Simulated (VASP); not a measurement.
# BaF2 (Fm-3m) in VASP: notebook

Runs on BaF2. Level: PBEsol. Tasks: elastic constants.

Everything below comes from runs of VASP 6.6.1. Logs are shortened: lines on timing, memory, paths and dates and some standing lists are left out, and cuts for length are marked.

### Step 1. The cell of the first run

The structure is cubic, space group Fm-3m (No. 225). The conventional cell has a = 6.023 Å, b = 6.023 Å, c = 6.023 Å, α = 90.00°, β = 90.00°, γ = 90.00°. Ba (site symmetry m-3m) has 8 F at 2.61 Å within 3.4 Å. F (site symmetry -43m) has 4 Ba at 2.61 Å and 6 F at 3.01 Å within 3.4 Å.

### Step 2. Elastic constants, PBEsol

INCAR reads:

```
  PREC = Accurate
  ENCUT = 600
  EDIFF = 1E-8
  ISMEAR = 0
  SIGMA = 0.01
  LREAL = False
  LASPH = True
  NELM = 120
  ALGO = Normal
  ISIF = 3
  LWAVE = False
  LCHARG = False
  GGA = PS
  IBRION = 6
  NFREE = 2
  POTIM = 0.015
  NSW = 1
  GGA_COMPAT = False
```

KPOINTS reads:

```
Automatic mesh
0
Gamma
  6 6 6
```

POSCAR reads:

```
BaF2
1.0
    0.0000000000      3.0115776277      3.0115776277
    3.0115776277      0.0000000000      3.0115776277
    3.0115776277      3.0115776277      0.0000000000
Ba F
1 2
Direct
    0.0000000000      0.0000000000      0.0000000000
    0.2500000000      0.2500000000      0.2500000000
    0.7500000000      0.7500000000      0.7500000000
```

Potentials or basis: VASP PAW PBE potentials, release 64 (Ba_sv, F).

On the command line:

```console
$ cat potpaw_PBE.64/Ba_sv/POTCAR potpaw_PBE.64/F/POTCAR > POTCAR
$ mpirun -np 1 vasp_std > vasp.out
```

OUTCAR:

```text
PREC = Accurate
   ENCUT = 600
   EDIFF = 1E-8
   ISMEAR = 0
   LREAL = False
   LASPH = True
   NELM = 120
   ISIF = 3
   GGA = PS
   IBRION = 6
   NFREE = 2
   POTIM = 0.015
   NSW = 1

 ion  position               nearest neighbor table
   1  0.000  0.000  0.000-   3 2.61   3 2.61   2 2.61   3 2.61   2 2.61   2 2.61   3 2.61   2 2.61

   2  0.250  0.250  0.250-   1 2.61   1 2.61   1 2.61   1 2.61
   3  0.750  0.750  0.750-   1 2.61   1 2.61   1 2.61   1 2.61

  LATTYP: Found a face centered cubic cell.
 ALAT       =     6.0231552554

  Lattice vectors:

 A1 = (   0.0000000000,   3.0115776277,   3.0115776277)
 A2 = (   3.0115776277,   0.0000000000,   3.0115776277)
 A3 = (   3.0115776277,   3.0115776277,   0.0000000000)

Analysis of symmetry for initial positions (statically):
=====================================================================
 Subroutine PRICEL returns:
 Original cell was already a primitive cell.

 Routine SETGRP: Setting up the symmetry group for a
 face centered cubic supercell.

 Subroutine GETGRP returns: Found 48 space group operations
 (whereof 48 operations were pure point group operations)
 out of a pool of 48 trial point group operations.

The static configuration has the point symmetry O_h .

Analysis of symmetry for dynamics (positions and initial velocities):
=====================================================================
 Subroutine PRICEL returns:
 Original cell was already a primitive cell.

 Routine SETGRP: Setting up the symmetry group for a
 face centered cubic supercell.

 Subroutine GETGRP returns: Found 48 space group operations
 (whereof 48 operations were pure point group operations)
 out of a pool of 48 trial point group operations.

The dynamic configuration has the point symmetry O_h .

 Subroutine INISYM returns: Found 48 space group operations
 (whereof 48 operations are pure point group operations),
 and found     1 'primitive' translations

----------------------------------------------------------------------------------------

                                     Primitive cell

  volume of cell :      54.6276

  direct lattice vectors                    reciprocal lattice vectors
     0.000000000  3.011577628  3.011577628    -0.166025938  0.166025938  0.166025938
     3.011577628  0.000000000  3.011577628     0.166025938 -0.166025938  0.166025938
     3.011577628  3.011577628  0.000000000     0.166025938  0.166025938 -0.166025938

  length of vectors
     4.259013925  4.259013925  4.259013925     0.287565360  0.287565360  0.287565360

  position of ions in fractional coordinates (direct lattice)
     0.000000000  0.000000000  0.000000000
     0.250000000  0.250000000  0.250000000
     0.750000000  0.750000000  0.750000000

  ion indices of the primitive-cell ions
   primitive index   ion index
                 1           1
                 2           2
                 3           3

----------------------------------------------------------------------------------------

 KPOINTS: Automatic mesh

Automatic generation of k-mesh.
 Grid dimensions read from file:
 generate k-points for:    6    6    6

 Generating k-lattice:

  Cartesian coordinates                     Fractional coordinates (reciprocal lattice)
    -0.027670990  0.027670990  0.027670990     0.166666667  0.000000000  0.000000000
     0.027670990 -0.027670990  0.027670990     0.000000000  0.166666667  0.000000000
     0.027670990  0.027670990 -0.027670990     0.000000000  0.000000000  0.166666667

  Length of vectors
     0.047927560  0.047927560  0.047927560

  Shift w.r.t. Gamma in fractional coordinates (k-lattice)
     0.000000000  0.000000000  0.000000000

 Subroutine IBZKPT returns following result:
 ===========================================

 Found     16 irreducible k-points:

 Following reciprocal coordinates:
            Coordinates               Weight
  0.000000  0.000000  0.000000      1.000000
  0.166667  0.000000  0.000000      8.000000
  0.333333  0.000000  0.000000      8.000000
[... 41 lines left out ...]
   PSTRESS=    0.0 pullay stress
   NELECT =      24.0000    total number of electrons
   NUPDOWN=      -1.0000    fix difference up-down
   EMIN   =  10.00;   EMAX   =-10.00  energy-range for DOS
   EFERMI =   0.00;   METHOD = LEGACY
   ISMEAR =     0;   SIGMA  =   0.01  broadening in eV -4-tet -1-fermi 0-gaus
   EFERMI_NEDOS =   21; number of points for ismear=-14 and -15
   IALGO  =     38    algorithm
   IMIX   =      4    mixing-type and parameters
     AMIX     =   0.40;   BMIX     =  1.00
     AMIX_MAG =   1.60;   BMIX_MAG =  1.00
  volume/ion in A,a.u.               =      18.21       122.88
  Fermi-wavevector in a.u.,A,eV,Ry     =   1.244537  2.351834 21.073691  1.548873
  Thomas-Fermi vector in A             =   2.378799
   LORBIT       =      0    0 simple, 1 ext, 2 COOP (PROOUT), +10 PAW based schemes
   GGA     = PS    functional components
   LHFCALC =     F    Hartree Fock is set to
   AEXX    =    0.0000 exact exchange contribution
   IVDW    =     0    specifies the selected vdW correction
   LEPSILON=     F    determine dielectric tensor
   LRPA    =     F    only Hartree local field effects (RPA)
 finite differences with symmetry
 non-spin polarized calculation
 Gauss-broadening in eV      SIGMA  =   0.01
  energy-cutoff  :      600.00
  volume of cell :       54.63
 maximum number of plane-waves:      1853
 NGX is ok and might be reduce to    36
   NGX = 17   NGY = 17   NGZ = 17

--------------------------------------- Ionic step        1  -------------------------------------------

 number of electron      23.9999995 magnetization

 Free energy of the ion-electron system (eV)
  ---------------------------------------------------
  ext. energy  EPLUGINS =         0.00000000
  ---------------------------------------------------
  free energy    TOTEN  =       -17.56837603 eV

  energy without entropy =      -17.56837603  energy(sigma->0) =      -17.56837603

------------------------ aborting loop because EDIFF is reached ----------------------------------------

  FORCE on cell =-STRESS in cart. coord.  units (eV):
  Direction    XX          YY          ZZ          XY          YZ          ZX
  --------------------------------------------------------------------------------------
  -------------------------------------------------------------------------------------
  Total        1.9006705      1.9006705      1.9006705     -0.0000000      0.0000000     -0.0000000
  in kB       55.7449117     55.7449117     55.7449117     -0.0000000      0.0000000     -0.0000000
  external PRESSURE =      55.7449117 kB  Pullay stress =       0.0000000 kB
[... 92 lines left out ...]
  FREE ENERGIE OF THE ION-ELECTRON SYSTEM (eV)
  ---------------------------------------------------
  free  energy   TOTEN  =       -17.5352889449 eV

  energy  without entropy=      -17.5352889449  energy(sigma->0) =      -17.53528894

[... ionic steps 4 to 14 ...]

--------------------------------------- Ionic step       15  -------------------------------------------

 number of electron      23.9999996 magnetization

------------------------ aborting loop because EDIFF is reached ----------------------------------------
[... 69 lines left out ...]
--------------------------------------- Ionic step       17  -------------------------------------------

 number of electron      23.9999996 magnetization

 Free energy of the ion-electron system (eV)
  ---------------------------------------------------
  ext. energy  EPLUGINS =         0.00000000
  ---------------------------------------------------
  free energy    TOTEN  =       -17.56790892 eV

  energy without entropy =      -17.56790892  energy(sigma->0) =      -17.56790892

 E-fermi :  -1.7286     XC(G=0):  -9.3352

 val. band max:       -1.8319815976   @ k =   0.1667   0.0000  -0.3333
 cond. band min:       5.1741585886   @ k =   0.0000   0.0000   0.0000
 fundamental gap:      7.0061401862
 Fermi energy:        -1.7286204332

 k-point     1 :       0.0000    0.0000    0.0000
  band No.  band energies     occupation
      1     -24.7318      2.00000
      2     -20.7733      2.00000
      3     -20.5719      2.00000
      4      -9.4008      2.00000
      5      -9.3959      2.00000
      6      -9.3916      2.00000
[... 433 lines left out ...]
      3     -20.9021      2.00000
      4      -9.7235      2.00000
      5      -9.7211      2.00000
      6      -9.4985      2.00000
[... 8 lines left out ...]
     15       8.0243      0.00000
     16       8.9578      0.00000

 [... further k-points ...]
[... 5 lines left out ...]
  --------------------------------------------------------------------------------------
  -------------------------------------------------------------------------------------
  Total        1.9027605      1.9030125      1.9030125      0.0000000      0.0748168     -0.0000000
  in kB       55.8062101     55.8136005     55.8136005      0.0000000      2.1943066     -0.0000000
  external PRESSURE =      55.8111370 kB  Pullay stress =       0.0000000 kB
[... 18 lines left out ...]
  FREE ENERGIE OF THE ION-ELECTRON SYSTEM (eV)
  ---------------------------------------------------
  free  energy   TOTEN  =       -17.5679089166 eV

  energy  without entropy=      -17.5679089166  energy(sigma->0) =      -17.56790892

 INTERNAL STRAIN TENSORS FROM STRAINED CELLS
 ============================================

 INTERNAL STRAIN TENSOR FOR ION    1 for displacements in x,y,z  (eV/Angst):
          X           Y           Z          XY          YZ          ZX
  --------------------------------------------------------------------------------
  x     0.00000     0.00000     0.00000    -0.00000     0.00000     0.00000
  y    -0.00000     0.00000    -0.00000    -0.00000     0.00000    -0.00000
  z    -0.00000     0.00000    -0.00000     0.00000     0.00000     0.00000

 INTERNAL STRAIN TENSORS FROM DISPLACED ATOMS
 ============================================

 INTERNAL STRAIN TENSOR FOR ION    1 for displacements in x,y,z  (eV/Angst):
          X           Y           Z          XY          YZ          ZX
  --------------------------------------------------------------------------------
  x     0.00000     0.00000     0.00000     0.00000     0.00000     0.00000
  y     0.00000     0.00000     0.00000     0.00000     0.00000     0.00000
  z     0.00000     0.00000     0.00000     0.00000     0.00000     0.00000

 INTERNAL STRAIN TENSOR FOR ION    3 for displacements in x,y,z  (eV/Angst):
          X           Y           Z          XY          YZ          ZX
  --------------------------------------------------------------------------------
  x     0.00000     0.00000     0.00000    -0.00000     4.98853     0.00000
  y     0.00000     0.00000     0.00000     0.00000    -0.00000     4.98853
  z     0.00000     0.00000     0.00000     4.98853    -0.00000    -0.00000

 Eigenvectors and eigenvalues of the dynamical matrix
 ----------------------------------------------------

   1 f  =    8.412001 THz    52.854158 2PiTHz  280.594134 cm-1    34.789223 meV
             X         Y         Z           dx          dy          dz
      0.000000  0.000000  0.000000    -0.000000    0.000000   -0.000000
      1.505789  1.505789  1.505789    -0.000000    0.000000   -0.707107
      4.517366  4.517366  4.517366     0.000000   -0.000000    0.707107
[... 43 lines left out ...]
   9 f/i=    0.003779 THz     0.023742 2PiTHz    0.126042 cm-1     0.015627 meV
             X         Y         Z           dx          dy          dz
      0.000000  0.000000  0.000000    -0.691051   -0.552510    0.001162
      1.505789  1.505789  1.505789    -0.257379   -0.205780    0.000433
      4.517366  4.517366  4.517366    -0.257379   -0.205780    0.000433

--------------------------------------------------------------------------------------------------------

 ELASTIC MODULI CONTR FROM IONIC RELAXATION (kBar)
 Direction    XX          YY          ZZ          XY          YZ          ZX
 --------------------------------------------------------------------------------
 XX           0.0000      0.0000      0.0000      0.0000      0.0000      0.0000
 YY           0.0000      0.0000      0.0000      0.0000      0.0000      0.0000
 ZZ           0.0000      0.0000      0.0000      0.0000      0.0000      0.0000
 XY           0.0000      0.0000      0.0000   -265.3807     -0.0000      0.0000
 YZ           0.0000      0.0000      0.0000     -0.0000   -265.3807      0.0000
 ZX           0.0000      0.0000      0.0000      0.0000      0.0000   -265.3807
 --------------------------------------------------------------------------------

 TOTAL ELASTIC MODULI (kBar)
 Direction    XX          YY          ZZ          XY          YZ          ZX
 --------------------------------------------------------------------------------
 XX        1118.8577    658.6465    658.6465      0.0000     -0.0000     -0.0000
 YY         658.6465   1118.8577    658.6465      0.0000      0.0000     -0.0000
 ZZ         658.6465    658.6465   1118.8577      0.0000      0.0000      0.0000
 XY           0.0000      0.0000      0.0000    271.8725     -0.0000      0.0000
 YZ          -0.0000      0.0000      0.0000     -0.0000    271.8725      0.0000
 ZX          -0.0000     -0.0000      0.0000      0.0000      0.0000    271.8725
 --------------------------------------------------------------------------------
```

Wall time 20 min (1 thread of Oxide Virtual Turin-like, shared host); peak memory 0.26 GiB.

Results:

```
Elastic constants C11, C12, C44                         : 117, 71, 27 GPa
Voigt bulk modulus                                      : 87 GPa
Highest phonon frequency at Γ, LO-TO splitting left out : 281 cm⁻¹
```

Phonon frequencies in cm⁻¹ (negative: imaginary):
```csv
q point,frequencies
"(0.000, 0.000, 0.000)",0 0 0 226 226 226 281 281 281
```

Elastic tensor in Voigt notation (GPa, in the Cartesian axes of the cell as first typed):
```
117  71  71   0   0   0
 71 117  71   0   0   0
 71  71 117   0   0   0
  0   0   0  27   0   0
  0   0   0   0  27   0
  0   0   0   0   0  27
```

Clamped-ion elastic tensor (GPa):
```
117  71  71   0   0   0
 71 117  71   0   0   0
 71  71 117   0   0   0
  0   0   0  54   0   0
  0   0   0   0  54   0
  0   0   0   0   0  54
```

Note on the elastic constants: the cell is under a pressure of 5.6 GPa, the mean of the first three numbers on the first "in kB" line of OUTCAR. By convention, VASP's IBRION = 6 tables give the curvature of the energy in logarithmic strain, while the moduli and stability follow from the slopes of stress against strain. In a stressed cell the two differ by the pressure in the nine constants of the upper-left block (C11, C12, …, C33). So 5.6 GPa was added to those nine, and the others, such as C44, are unchanged. That makes C11 117 GPa in place of 112, and the Voigt bulk modulus 87 GPa in place of 81. The table in the OUTCAR excerpt is as VASP printed it.

Caveat: the cell is under stress, which shifts elastic constants; the PAW data sets were made with another functional, which shifts forces and pressure a little; spin-orbit coupling is left out, which moves the levels of the heavy elements.

### Step 3. Elastic constants, PBEsol

This run uses another cell than the first one, of 18.70 Å³/atom.

INCAR reads:

```
SYSTEM = BaF2
PREC = Accurate ; ENCUT = 600
EDIFF = 1E-8 ; ISMEAR = 0
SIGMA = 0.01 ; LREAL = .False.
LASPH = .True. ; NELM = 120
ALGO = Normal ; ISIF = 3
LWAVE = .False. ; LCHARG = .True.
GGA = PS ; IBRION = 6
NFREE = 2 ; POTIM = 0.015
NSW = 1 ; GGA_COMPAT = .False.
```

KPOINTS reads:

```
Automatic mesh
0
Gamma
  6 6 6
  0 0 0
```

POSCAR reads:

```
BaF2
1.0
    0.0000000000      3.0382027012      3.0382027012
    3.0382027012      0.0000000000      3.0382027012
    3.0382027012      3.0382027012      0.0000000000
Ba F
1 2
Direct
    0.0000000000      0.0000000000      0.0000000000
    0.2500000000      0.2500000000      0.2500000000
    0.7500000000      0.7500000000      0.7500000000
```

Potentials or basis: VASP PAW PBE potentials, release 64 (Ba_sv, F).

On the command line:

```console
$ cat potpaw_PBE.64/Ba_sv/POTCAR potpaw_PBE.64/F/POTCAR > POTCAR
$ mpirun -np 1 vasp_std > vasp.out
```

Run time: 22 min. Hardware: 1 thread of Oxide Virtual Turin-like, shared host; peak memory 0.26 GiB.

It converged, with:

- Elastic constants C11, C12, C44: 109, 61, 27 GPa
- Voigt bulk modulus: 77 GPa
- Highest phonon frequency at Γ, LO-TO splitting left out: 268 cm⁻¹

Phonon frequencies in cm⁻¹ (negative: imaginary):
```csv
q point,frequencies
"(0.000, 0.000, 0.000)",0 0 0 212 212 212 268 268 268
```

Elastic tensor in Voigt notation (GPa, in the Cartesian axes of the cell as first typed):
```
109  61  61   0   0   0
 61 109  61   0   0   0
 61  61 109   0   0   0
  0   0   0  27   0   0
  0   0   0   0  27   0
  0   0   0   0   0  27
```

Clamped-ion elastic tensor (GPa):
```
109  61  61   0   0   0
 61 109  61   0   0   0
 61  61 109   0   0   0
  0   0   0  47   0   0
  0   0   0   0  47   0
  0   0   0   0   0  47
```

Note on the elastic constants: here the cell is under a pressure of 3.4 GPa, so 3.4 GPa was added to the nine constants of the upper-left block (C11, C12, …, C33). That makes C11 109 GPa in place of 105, and the Voigt bulk modulus 77 GPa in place of 73.

Caveat: the cell is under stress, which shifts elastic constants; the PAW data sets were made with another functional, which shifts forces and pressure a little; spin-orbit coupling is left out, which moves the levels of the heavy elements.
